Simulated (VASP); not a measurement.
Input of a VASP 6.6.1 run:

POSCAR

```
NiO
1.0
    0.0000000000      2.1084809203      2.1084809203
    2.1084809203      0.0000000000      2.1084809203
    2.1084809203      2.1084809203      0.0000000000
Ni O
1 1
Direct
    0.0000000000      0.0000000000      0.0000000000
    0.5000000000      0.5000000000      0.5000000000
```

File INCAR.step1:

```
ALGO = Normal
EDIFF = 1E-4
ENCUT = 520
GGA = PE
ISMEAR = -1
ISPIN = 2
LASPH = True
LCHARG = False
LMAXMIX = 4
LREAL = False
LWAVE = True
MAGMOM = 1.5 0
NBANDS = 19
NELM = 150
PREC = Accurate
SIGMA = 0.03
```

File INCAR.step2:

```
ALGO = Normal
EDIFF = 1E-8
ENCUT = 520
ISIF = 2
ISMEAR = -1
ISPIN = 2
ISTART = 1
LASPH = True
LCHARG = False
LEFG = True
LMAXMIX = 4
LMIXTAU = True
LORBIT = 11
LREAL = False
LWAVE = False
MAGMOM = 1.5 0
METAGGA = R2SCAN
NBANDS = 19
NELM = 150
PREC = Accurate
SIGMA = 0.03
```

File KPOINTS:

```
k-points
0
Gamma
  16 16 16
```

Potentials or basis: VASP PAW PBE potentials, release 64 (Ni, O).

Launch:

```console
$ cat potpaw_PBE.64/Ni/POTCAR potpaw_PBE.64/O/POTCAR > POTCAR
$ cp INCAR.step1 INCAR
$ mpirun -np 1 vasp_std > vasp.out
$ cp INCAR.step2 INCAR
$ mpirun -np 1 vasp_std > vasp.out
```

Q: Estimate the net moment.

A: 2.00 μB per cell.

Q: Estimate the pressure.

A: -4.1 GPa.

Q: What does it give for the band gap on the k mesh?

A: 0.81 eV (least direct gap 1.71 eV).

Q: Estimate the site moments.

A: Ni +1.70; O +0.27 μB.

Caveat: the cell stands under tension; the PAW data sets were made with another functional, which shifts forces and pressure a little; a cell with one magnetic atom can't hold antiferromagnetic order, which such compounds often take. A k mesh can miss the band edges.

The VASP run behind this (2 atoms in its input) took 2.4 min of wall time on one MPI rank of Intel Xeon 6975P-C (Granite Rapids). The host was shared with other jobs, which can slow a run.
